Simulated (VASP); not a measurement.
# In3Sb: single point with PBEsol+D3(BJ)

Crystal: In3Sb.

```
CELL_PARAMETERS angstrom
4.64024 0.00000 0.00000
0.00000 4.64024 0.00000
0.00000 0.00000 4.82585
ATOMIC_POSITIONS crystal
In 0.50000 0.50000 0.00000
In 0.50000 0.00000 0.50000
In 0.00000 0.50000 0.50000
Sb 0.00000 0.00000 0.00000
```

This cell differs from its parent crystal: strain +0.0400 x Voigt [0, 0, 1, 0, 0, 0].

```yaml
Program: VASP 6.6.1
Task: single point
Functional: PBEsol
Dispersion: D3(BJ)
Potentials_or_basis: VASP PAW PBE potentials, release 64 (In_d, Sb)
Cutoff: 520 eV
k_mesh: 10 × 10 × 10
Occupations: gaussian, width 0.15 eV
Spin: no spin polarisation
Dipole_correction: no
Further_INCAR_settings: ALGO = Fast; EDIFF = 1e-07; NBANDS = 30
```

| Item | Value |
| --- | --- |
| Pressure | -2.0 GPa |
| Band gap on the k mesh | zero (bands 22 and 23 overlap by 4.08 eV) |
| Dispersion energy per atom | -0.400 eV |

Stress tensor (GPa, compression positive):
```
-2.06  0.00  0.00
 0.00 -2.06  0.00
 0.00  0.00 -1.82
```

Levels at points of the mesh, in eV from the Fermi level:
```tsv
k point	band 20	band 21	band 22	band 23	band 24	band 25
(0.00, 0.00, 0.00)	-3.01	-2.45	-2.01	2.37	2.38	2.38
(0.50, 0.00, 0.00)	-1.71	-1.52	-0.52	-0.12	0.17	0.92
(0.50, 0.50, 0.00)	-0.75	-0.39	0.13	0.13	1.17	1.36
(0.00, 0.00, 0.50)	-1.70	-1.40	-0.28	-0.28	0.30	1.12
(0.50, 0.00, 0.50)	-0.56	0.04	0.61	0.66	1.61	1.65
(0.50, 0.50, 0.50)	-4.37	-4.37	-4.31	-3.42	5.29	5.89
```

Wall time 4.8 min on 1 thread of Intel(R) Xeon(R) Platinum 8488C (Sapphire Rapids), with other jobs on the host, peak memory 0.45 GiB.

Caveat: the cell differs from its parent crystal (strain +0.0400 x Voigt [0, 0, 1, 0, 0, 0]); the PAW data sets were made with another functional, which shifts forces and pressure a little; spin-orbit coupling is left out, which moves the levels of the heavy elements.
